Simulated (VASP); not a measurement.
Write the native input for VASP 6.6.1 that does the following.

- Task: single point
- Functional: PBE
- Potentials or basis: VASP PAW PBE potentials, release 64 (Ti_sv, Ga_d)
- Cutoff: 520 eV
- k mesh: 4 × 4 × 6
- Occupations: gaussian, width 0.1 eV
- Spin: no spin polarisation
- Dipole correction: no
- Further INCAR settings: ALGO = Normal; EDIFF = 1e-06; NBANDS = 38

The structure of Ti4Ga lies in POSCAR:

```
Ti4Ga
1.0
    3.3212859514     -4.6092344341      0.0000000000
    3.3212859514      4.6092344341      0.0000000000
    0.0000000000      0.0000000000      3.0564815030
Ti Ga
4 1
Direct
    0.7809575370      0.2190424630      0.5000000000
    0.1948688346      0.1948688346      0.0000000000
    0.8051311654      0.8051311654      0.0000000000
    0.2190424630      0.7809575370      0.5000000000
    0.5000000000      0.5000000000      0.5000000000
```

The cell was generated, and may not be a known phase.

One way to write it, as run:

INCAR

```
PREC = Accurate ; ENCUT = 520
EDIFF = 1E-6 ; ISMEAR = 0
SIGMA = 0.1 ; LREAL = False
LASPH = True ; NELM = 100
ALGO = Normal ; ISIF = 2
LWAVE = False ; LCHARG = False
GGA = PE ; NBANDS = 38
```

KPOINTS

```
regular mesh
0
Gamma
  4 4 6
```

Potentials or basis: VASP PAW PBE potentials, release 64 (Ti_sv, Ga_d).

The run is started by

```console
$ cat potpaw_PBE.64/Ti_sv/POTCAR potpaw_PBE.64/Ga_d/POTCAR > POTCAR
$ mpirun -np 1 vasp_std > vasp.out
```

Results of the run:

| Item | Value |
| --- | --- |
| Pressure | -0.2 GPa |
| Largest force | 0.031 eV/Å |
| Band gap on the k mesh | zero (an odd number of electrons rules out a gap without spin polarisation) |

It took 69 s on 1 thread of Intel(R) Xeon(R) 6975P-C (Granite Rapids), on a shared host, peak memory 0.24 GiB.
